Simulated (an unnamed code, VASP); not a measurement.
Ge: VASP beside the unnamed code

File INCAR:

```
SYSTEM = Ge
PREC = Accurate
ENCUT = 520
EDIFF = 1E-7
ISMEAR = 0
SIGMA = 0.1
LREAL = .FALSE.
LASPH = .TRUE.
NELM = 80
ALGO = Normal
ISIF = 2
LWAVE = .FALSE.
LCHARG = .FALSE.
LDIPOL = .TRUE.
IDIPOL = 3
DIPOL = 0.5 0.5 0.387
GGA = PE
IVDW = 12
NBANDS = 36
```

Contents of KPOINTS:

```
Automatic mesh
0
G
  9 9 1
  0 0 0
```

POSCAR

```
Ge
1.0
    4.0226895355      0.0000000000      0.0000000000
   -2.0113447678      3.4837513293      0.0000000000
    0.0000000000      0.0000000000     18.8685220287
Ge
4
Direct
    0.3333333333      0.6666666667      0.2747571329
    0.6666666667      0.3333333333      0.2384924475
    0.2222222222      1.8888888889      0.5362646853
    0.5555555556      1.5555555556      0.5000000000
```

Input for the unnamed code:

```yaml
crystal:
  lattice:
    - [4.0226895355, 0.0, 0.0]
    - [-2.0113447678, 3.4837513293, 0.0]
    - [0.0, 0.0, 18.8685220287]
  atoms:
    - { symbol: Ge, position: [0.3333333333, 0.6666666667, 0.2747571329] }
    - { symbol: Ge, position: [0.6666666667, 0.3333333333, 0.2384924475] }
    - { symbol: Ge, position: [0.2222222222, 1.8888888889, 0.5362646853] }
    - { symbol: Ge, position: [0.5555555556, 1.5555555556, 0.5] }
basis:
  ecutwfc: 420
kpoints:
  mp_grid: { grid: [9, 9, 1] }
hamiltonian:
  xc: pbe
  pseudopotentials: { kind: paw, paw: { folder: soft_1 } }
  dispersion: d3bj
scf:
  occupations: { method: gaussian, width: 0.1 }
output:
  forces: true
  eigenvalues: true
efield:
  axis: 3
  dipole_correction: true
  ramp_width: 0.04
```

Alike in both runs: task single point; functional PBE; dispersion D3(BJ); k mesh 9 × 9 × 1; occupations gaussian, width 0.1 eV; no spin polarisation.

```csv
,VASP,unnamed code
version,VASP 6.6.1,unnamed code
potentials or method,"VASP PAW PBE potentials, release 64 (Ge_d)","scalar-relativistic, plane waves, PAW"
plane-wave cutoff (eV),520,420
valence electrons in the cell,56,56
```

|  | VASP | unnamed code | unnamed code less VASP |
| --- | --- | --- | --- |
| gap on the k mesh at the Fermi level (eV) | 0.20 | 0.20 | 0.000 |
| least direct gap on the mesh (eV) | 0.20 | 0.20 | 0.000 |
| rms of the force components (eV/Å) | 0.053 | 0.053 | +0.0003 |

Atom by atom the forces differ by 0.001 eV/Å (rms over components).

How long it took:

|  | VASP | unnamed code |
| --- | --- | --- |
| wall time | not given | 13 s |
| run on | 1 core | 1 thread |
| processor | Intel Xeon 6975P-C (Granite Rapids) | Intel Xeon 6975P-C (Granite Rapids) |
| launch command | `mpirun -np 1 vasp_std > vasp.out` | `dft run input.yaml --threads 1 --pin off --max-ram 3072MiB --backend cpu --events-out ev --progress --plain --runs-dir out` |

Each time is that of a single run on a host shared with other jobs, which can slow it. A run may also have computed things that aren't shown. The unnamed code was a development build.
